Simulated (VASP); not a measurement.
# Mn (Pm-3m) in VASP: further runs

Runs on Mn. Level: revPBE. Tasks: single point.

Program: VASP 6.6.1. These are calculated values, not measurements. Logs are shortened: lines on timing, memory, paths and dates and some standing lists are left out, and cuts for length are marked.

### Step 1. The cell of the first run

It takes space group Pm-3m (No. 221, cubic). The conventional cell has a = 2.303 Å, b = 2.303 Å, c = 2.303 Å, α = 90.00°, β = 90.00°, γ = 90.00°. Mn (site symmetry m-3m) has 6 Mn at 2.30 Å within 3.0 Å.

This isn't the form of Mn at room conditions, which is a 58-atom cubic cell.

### Step 2. Single point, revPBE, collinear spin, ferromagnetic start

Input file INCAR:

```
  PREC = Accurate
  ENCUT = 500
  EDIFF = 1E-6
  ISMEAR = -1
  SIGMA = 0.05
  LREAL = F
  LASPH = T
  NELM = 200
  ALGO = Normal
  ISIF = 2
  LWAVE = F
  LCHARG = F
  ISPIN = 2
  MAGMOM = 3
  LORBIT = 11
  LMAXMIX = 4
  GGA = RE
  NBANDS = 16
  GGA_COMPAT = F
```

Input file KPOINTS:

```
regular mesh
0
Gamma
  13 13 13
```

Input file POSCAR:

```
Mn
1.0
    2.3027118846      0.0000000000      0.0000000000
    0.0000000000      2.3027118846      0.0000000000
    0.0000000000      0.0000000000      2.3027118846
Mn
1
Direct
    0.0000000000      0.0000000000      0.0000000000
```

Potentials or basis: VASP PAW PBE potentials, release 64 (Mn_pv).

Command:

```sh
$ cat potpaw_PBE.64/Mn_pv/POTCAR > POTCAR
$ mpirun -np 1 vasp_std > vasp.out
```

OUTCAR:

```text
PREC = Accurate
   ENCUT = 500
   EDIFF = 1E-6
   ISMEAR = -1
   LREAL = F
   LASPH = T
   NELM = 200
   ISIF = 2
   ISPIN = 2
   LORBIT = 11
   GGA = RE

 ion  position               nearest neighbor table
   1  0.000  0.000  0.000-

  LATTYP: Found a simple cubic cell.
 ALAT       =     2.3027118846

  Lattice vectors:

 A1 = (   2.3027118846,   0.0000000000,   0.0000000000)
 A2 = (   0.0000000000,   2.3027118846,   0.0000000000)
 A3 = (   0.0000000000,   0.0000000000,   2.3027118846)

Analysis of symmetry for initial positions (statically):
=====================================================================
 Subroutine PRICEL returns:
 Original cell was already a primitive cell.

 Routine SETGRP: Setting up the symmetry group for a
 simple cubic supercell.

 Subroutine GETGRP returns: Found 48 space group operations
 (whereof 48 operations were pure point group operations)
 out of a pool of 48 trial point group operations.

The static configuration has the point symmetry O_h .

Analysis of symmetry for dynamics (positions and initial velocities):
=====================================================================
 Subroutine PRICEL returns:
 Original cell was already a primitive cell.

 Routine SETGRP: Setting up the symmetry group for a
 simple cubic supercell.

 Subroutine GETGRP returns: Found 48 space group operations
 (whereof 48 operations were pure point group operations)
 out of a pool of 48 trial point group operations.

The dynamic configuration has the point symmetry O_h .

Analysis of structural, dynamic, and magnetic symmetry:
=====================================================================
 Subroutine PRICEL returns:
 Original cell was already a primitive cell.

 Routine SETGRP: Setting up the symmetry group for a
 simple cubic supercell.

 Subroutine GETGRP returns: Found 48 space group operations
 (whereof 48 operations were pure point group operations)
 out of a pool of 48 trial point group operations.

The overall configuration has the point symmetry O_h .

 Subroutine INISYM returns: Found 48 space group operations
 (whereof 48 operations are pure point group operations),
 and found     1 'primitive' translations

----------------------------------------------------------------------------------------

                                     Primitive cell

  volume of cell :      12.2101

  direct lattice vectors                    reciprocal lattice vectors
     2.302711885  0.000000000  0.000000000     0.434270569  0.000000000  0.000000000
     0.000000000  2.302711885  0.000000000     0.000000000  0.434270569  0.000000000
     0.000000000  0.000000000  2.302711885     0.000000000  0.000000000  0.434270569

  length of vectors
     2.302711885  2.302711885  2.302711885     0.434270569  0.434270569  0.434270569

  position of ions in fractional coordinates (direct lattice)
     0.000000000  0.000000000  0.000000000

  ion indices of the primitive-cell ions
   primitive index   ion index
                 1           1

----------------------------------------------------------------------------------------

 KPOINTS: regular mesh

Automatic generation of k-mesh.
 Grid dimensions read from file:
 generate k-points for:   13   13   13

 Generating k-lattice:

  Cartesian coordinates                     Fractional coordinates (reciprocal lattice)
     0.033405428  0.000000000  0.000000000     0.076923077  0.000000000  0.000000000
     0.000000000  0.033405428  0.000000000     0.000000000  0.076923077  0.000000000
     0.000000000  0.000000000  0.033405428     0.000000000  0.000000000  0.076923077

  Length of vectors
     0.033405428  0.033405428  0.033405428

  Shift w.r.t. Gamma in fractional coordinates (k-lattice)
     0.000000000  0.000000000  0.000000000

 Subroutine IBZKPT returns following result:
 ===========================================

 Found     84 irreducible k-points:

 Following reciprocal coordinates:
            Coordinates               Weight
  0.000000  0.000000  0.000000      1.000000
  0.076923  0.000000  0.000000      6.000000
  0.153846  0.000000  0.000000      6.000000
  0.230769  0.000000  0.000000      6.000000
  0.307692  0.000000  0.000000      6.000000
  0.384615  0.000000  0.000000      6.000000
[... 16 lines left out ...]
  0.307692  0.307692  0.000000     12.000000
  0.384615  0.307692  0.000000     24.000000
 [... further k-points ...]
   k-points           NKPTS =     84   k-points in BZ     NKDIM =     84   number of bands    NBANDS=     16
   number of dos      NEDOS =    301   number of ions     NIONS =      1
   total plane-waves  NPLWV =   5832
   dimension x,y,z NGX =    18 NGY =   18 NGZ =   18
   dimension x,y,z NGXF=    36 NGYF=   36 NGZF=   36
   ions per type =               1
   NGX,Y,Z   is equivalent  to a cutoff of  13.00, 13.00, 13.00 a.u.
   NGXF,Y,Z  is equivalent  to a cutoff of  25.99, 25.99, 25.99 a.u.
 SYSTEM =  unknown system
   PREC   = accura    normal or accurate (medium, high low for compatibility)
   ISTART =      0    job   : 0-new  1-cont  2-samecut
   ICHARG =      2    charge: 1-file 2-atom 10-const
   ISPIN  =      2    spin polarized calculation?
   LNONCOLLINEAR =      F non collinear calculations
   LSORBIT =      F    spin-orbit coupling
   LASPH  =      T    aspherical Exc in radial PAW
   ENCUT  =  500.0 eV  36.75 Ry    6.06 a.u.   4.20  4.20  4.20*2*pi/ulx,y,z
   NELM   =    200;   NELMIN=  2; NELMDL= -5     # of ELM steps
   EDIFF  = 0.1E-05   stopping-criterion for ELM
   LREAL  =      F    real-space projection
   EDIFFG = 0.1E-04   stopping-criterion for IOM
   NSW    =      0    number of steps for IOM
   IBRION =     -1    ionic relax: 0-MD 1-quasi-New 2-CG
   NFREE  =      0    steps in history (QN), initial steepest desc. (CG)
   ISIF   =      2    stress and relaxation
   ISYM   =      2    0-nonsym 1-usesym 2-fastsym
   POTIM  = 0.5000    time-step for ionic-motion
   TEBEG  =    0.0;   TEEND  =   0.0 temperature during run
   PSTRESS=    0.0 pullay stress
   NELECT =      13.0000    total number of electrons
   NUPDOWN=      -1.0000    fix difference up-down
   EMIN   =  10.00;   EMAX   =-10.00  energy-range for DOS
   EFERMI =   0.00;   METHOD = LEGACY
   ISMEAR =    -1;   SIGMA  =   0.05  broadening in eV -4-tet -1-fermi 0-gaus
   EFERMI_NEDOS =   21; number of points for ismear=-14 and -15
   IALGO  =     38    algorithm
   IMIX   =      4    mixing-type and parameters
     AMIX     =   0.40;   BMIX     =  1.00
     AMIX_MAG =   1.60;   BMIX_MAG =  1.00
  volume/ion in A,a.u.               =      12.21        82.40
  Fermi-wavevector in a.u.,A,eV,Ry     =   1.671667  3.158992 38.021064  2.794469
  Thomas-Fermi vector in A             =   2.756949
   LORBIT       =     11    0 simple, 1 ext, 2 COOP (PROOUT), +10 PAW based schemes
   GGA     = RE    functional components
   LHFCALC =     F    Hartree Fock is set to
   AEXX    =    0.0000 exact exchange contribution
   IVDW    =     0    specifies the selected vdW correction
   LEPSILON=     F    determine dielectric tensor
   LRPA    =     F    only Hartree local field effects (RPA)
 spin polarized calculation
  energy-cutoff  :      500.00
  volume of cell :       12.21
 maximum number of plane-waves:       320
 NGX is ok and might be reduce to    18

 number of electron      13.0000001 magnetization       0.5769189

 Free energy of the ion-electron system (eV)
  ---------------------------------------------------
  ext. energy  EPLUGINS =         0.00000000
  ---------------------------------------------------
  free energy    TOTEN  =        -7.64840855 eV

  energy without entropy =       -7.63564157  energy(sigma->0) =       -7.64202506

 E-fermi :   9.2375     XC(G=0): -13.0481

 val. band max:        9.2352996399   @ k =   0.3846   0.0769   0.0000
 cond. band min:       9.2377680224   @ k =   0.3077   0.0000   0.0000
 fundamental gap:      0.0024683825
 Fermi energy:         9.2374729093

 spin component 1

 k-point     1 :       0.0000    0.0000    0.0000
  band No.  band energies     occupation
      1     -38.8508      1.00000
      2     -38.8508      1.00000
      3     -38.8508      1.00000
      4       1.2930      1.00000
      5       5.5492      1.00000
      6       5.5492      1.00000
[... 8 lines left out ...]
     15      37.7369      0.00000
     16      41.2853      0.00000

 k-point     2 :       0.0769    0.0000    0.0000
  band No.  band energies     occupation
      1     -38.8978      1.00000
      2     -38.8468      1.00000
      3     -38.8468      1.00000
      4       1.4822      1.00000
      5       5.5863      1.00000
      6       5.6727      1.00000
[... 8 lines left out ...]
     15      38.6156      0.00000
     16      41.4062      0.00000

 k-point     3 :       0.1538    0.0000    0.0000
  band No.  band energies     occupation
      1     -39.0267      1.00000
      2     -38.8356      1.00000
      3     -38.8356      1.00000
      4       2.0265      1.00000
      5       5.6904      1.00000
      6       6.0271      1.00000
[... 8 lines left out ...]
     15      40.3704      0.00000
     16      42.7691      0.00000

 k-point     4 :       0.2308    0.0000    0.0000
  band No.  band energies     occupation
      1     -39.2065      1.00000
      2     -38.8200      1.00000
      3     -38.8200      1.00000
      4       2.8559      1.00000
      5       5.8406      1.00000
      6       6.5607      1.00000
[... 8 lines left out ...]
     15      40.6619      0.00000
     16      44.5749      0.00000
[... 324 lines left out ...]
 k-point    22 :       0.4615    0.2308    0.0000
  band No.  band energies     occupation
      1     -39.5864      1.00000
      2     -39.1190      1.00000
      3     -38.7525      1.00000
      4       5.6202      1.00000
      5       6.3432      1.00000
      6       7.9239      1.00000
[... 8 lines left out ...]
     15      40.5236      0.00000
     16      41.0669      0.00000

 k-point    23 :       0.3077    0.3077    0.0000
  band No.  band energies     occupation
      1     -39.3383      1.00000
      2     -39.3179      1.00000
      3     -38.7576      1.00000
      4       5.0270      1.00000
      5       6.3960      1.00000
      6       8.6237      1.00000
[... 8 lines left out ...]
     15      40.6769      0.00000
     16      41.9351      0.00000

 k-point    24 :       0.3846    0.3077    0.0000
  band No.  band energies     occupation
      1     -39.4772      1.00000
      2     -39.3083      1.00000
      3     -38.7443      1.00000
      4       5.0530      1.00000
      5       6.4741      1.00000
      6       9.0877      0.95238
[... 8 lines left out ...]
     15      40.6038      0.00000
     16      41.1787      0.00000

 [... further k-points ...]

 spin component 2

 k-point     1 :       0.0000    0.0000    0.0000
  band No.  band energies     occupation
      1     -38.2030      1.00000
      2     -38.2030      1.00000
      3     -38.2030      1.00000
      4       1.3812      1.00000
      5       5.8249      1.00000
      6       5.8249      1.00000
[... 8 lines left out ...]
     15      37.7939      0.00000
     16      42.0582      0.00000

 k-point     2 :       0.0769    0.0000    0.0000
  band No.  band energies     occupation
      1     -38.2512      1.00000
      2     -38.1990      1.00000
      3     -38.1990      1.00000
      4       1.5707      1.00000
      5       5.8629      1.00000
      6       5.9488      1.00000
[... 8 lines left out ...]
     15      38.7639      0.00000
     16      42.1187      0.00000

 k-point     3 :       0.1538    0.0000    0.0000
  band No.  band energies     occupation
      1     -38.3831      1.00000
      2     -38.1876      1.00000
      3     -38.1876      1.00000
      4       2.1167      1.00000
      5       5.9694      1.00000
      6       6.3023      1.00000
[... 8 lines left out ...]
     15      41.0894      0.00000
     16      42.9648      0.00000

 k-point     4 :       0.2308    0.0000    0.0000
  band No.  band energies     occupation
      1     -38.5670      1.00000
      2     -38.1718      1.00000
      3     -38.1718      1.00000
      4       2.9524      1.00000
      5       6.1232      1.00000
      6       6.8267      1.00000
[... 8 lines left out ...]
     15      41.5540      0.00000
     16      44.7048      0.00000
[... 324 lines left out ...]
 k-point    22 :       0.4615    0.2308    0.0000
  band No.  band energies     occupation
      1     -38.9554      1.00000
      2     -38.4777      1.00000
      3     -38.1033      1.00000
      4       6.0210      1.00000
      5       6.6274      1.00000
      6       8.2025      1.00000
[... 8 lines left out ...]
     15      41.2830      0.00000
     16      41.3188      0.00000

 k-point    23 :       0.3077    0.3077    0.0000
  band No.  band energies     occupation
      1     -38.7021      1.00000
      2     -38.6808      1.00000
      3     -38.1085      1.00000
      4       5.3157      1.00000
      5       6.7275      1.00000
      6       8.9200      0.99825
[... 8 lines left out ...]
     15      41.5914      0.00000
     16      41.9889      0.00000

 k-point    24 :       0.3846    0.3077    0.0000
  band No.  band energies     occupation
      1     -38.8438      1.00000
      2     -38.6712      1.00000
      3     -38.0950      1.00000
      4       5.4474      1.00000
      5       6.7712      1.00000
      6       9.3861      0.04867
[... 8 lines left out ...]
     15      41.0818      0.00000
     16      41.6673      0.00000

 [... further k-points ...]
[... 5 lines left out ...]
  --------------------------------------------------------------------------------------
  -------------------------------------------------------------------------------------
  Total        0.0057237      0.0057237      0.0057237      0.0000000      0.0000000     -0.0000000
  in kB        0.7510561      0.7510561      0.7510561      0.0000000      0.0000000     -0.0000000
  external PRESSURE =       0.7510561 kB  Pullay stress =       0.0000000 kB

 VOLUME and BASIS-vectors are now :
 -----------------------------------------------------------------------------
  energy-cutoff  :      500.00
  volume of cell :       12.21
      direct lattice vectors                 reciprocal lattice vectors
     2.302711885  0.000000000  0.000000000     0.434270569  0.000000000  0.000000000
     0.000000000  2.302711885  0.000000000     0.000000000  0.434270569  0.000000000
     0.000000000  0.000000000  2.302711885     0.000000000  0.000000000  0.434270569

 POSITION                                       TOTAL-FORCE (eV/Angst)
 -----------------------------------------------------------------------------------
      0.00000      0.00000      0.00000         0.000000      0.000000      0.000000
 -----------------------------------------------------------------------------------
    total drift:                                0.000000      0.000000      0.000000

  FREE ENERGIE OF THE ION-ELECTRON SYSTEM (eV)
  ---------------------------------------------------
  free  energy   TOTEN  =        -7.6484085474 eV

  energy  without entropy=       -7.6356415730  energy(sigma->0) =       -7.64202506

 total charge

# of ion       s       p       d       tot
------------------------------------------
    1        0.413   6.297   5.242  11.952

 magnetization (x)

# of ion       s       p       d       tot
------------------------------------------
    1       -0.001  -0.005   0.579   0.573
```

Run time: 16 s. Hardware: 1 thread of Intel Xeon 8481C, shared host; peak memory 0.14 GiB.

What came out:

* Free energy: -7.6484 eV
* Pressure: 0.1 GPa
* Net moment: 0.58 μB per cell
* Site moments: Mn +0.57 μB
* Valence electrons inside the program's atomic spheres: Mn 11.95

Caveat: the PAW data sets were made with another functional, which shifts forces and pressure a little.

### Step 3. Single point, revPBE, collinear spin, ferromagnetic start (13.19 Å³/atom)

This run uses another cell than the first one, of 13.19 Å³/atom.

Input file INCAR:

```
SYSTEM = Mn
PREC = Accurate
ENCUT = 500
EDIFF = 1E-6
ISMEAR = -1
SIGMA = 0.05
LREAL = .False.
LASPH = .True.
NELM = 200
ALGO = Normal
ISIF = 2
LWAVE = .False.
LCHARG = .False.
ISPIN = 2
MAGMOM = 0.55
LORBIT = 11
LMAXMIX = 4
GGA = RE
NBANDS = 16
GGA_COMPAT = .False.
```

Input file KPOINTS:

```
Automatic mesh
0
Gamma
  15 15 15
  0 0 0
```

Input file POSCAR:

```
Mn
1.0
    2.3625491609      0.0000000000      0.0000000000
    0.0000000000      2.3625491609      0.0000000000
    0.0000000000      0.0000000000      2.3625491609
Mn
1
Direct
    0.0000000000      0.0000000000      0.0000000000
```

Potentials or basis: VASP PAW PBE potentials, release 64 (Mn_pv).

Command:

```sh
$ cat potpaw_PBE.64/Mn_pv/POTCAR > POTCAR
$ mpirun -np 1 vasp_std > vasp.out
```

Wall time 64 s (1 thread of Intel Xeon Platinum 8259CL at 2.50GHz (Skylake/Cascade Lake), shared host); peak memory 0.14 GiB.

It converged, with:

```yaml
Free_energy: -7.6171 eV
Pressure: -8.6 GPa
Net_moment: 1.07 μB per cell
Site_moments: Mn +1.06 μB
Valence_electrons_inside_the_program's_atomic_spheres: Mn 11.83
```

Levels at points of the mesh, in eV from the Fermi level:
Spin up:
```
           k point  band 5  band 6  band 7  band 8  band 9  band 10
(0.00, 0.00, 0.00)   -3.42   -3.42    0.83    0.83    0.83    18.98
```
Spin down:
| k point | band 3 | band 4 | band 5 | band 6 | band 7 | band 8 | band 9 | band 10 |
| --- | --- | --- | --- | --- | --- | --- | --- | --- |
| (0.00, 0.00, 0.00) | -47.08 | -7.42 | -2.85 | -2.85 | 2.27 | 2.27 | 2.27 | 19.30 |

Caveat: the cell stands under tension; the PAW data sets were made with another functional, which shifts forces and pressure a little.
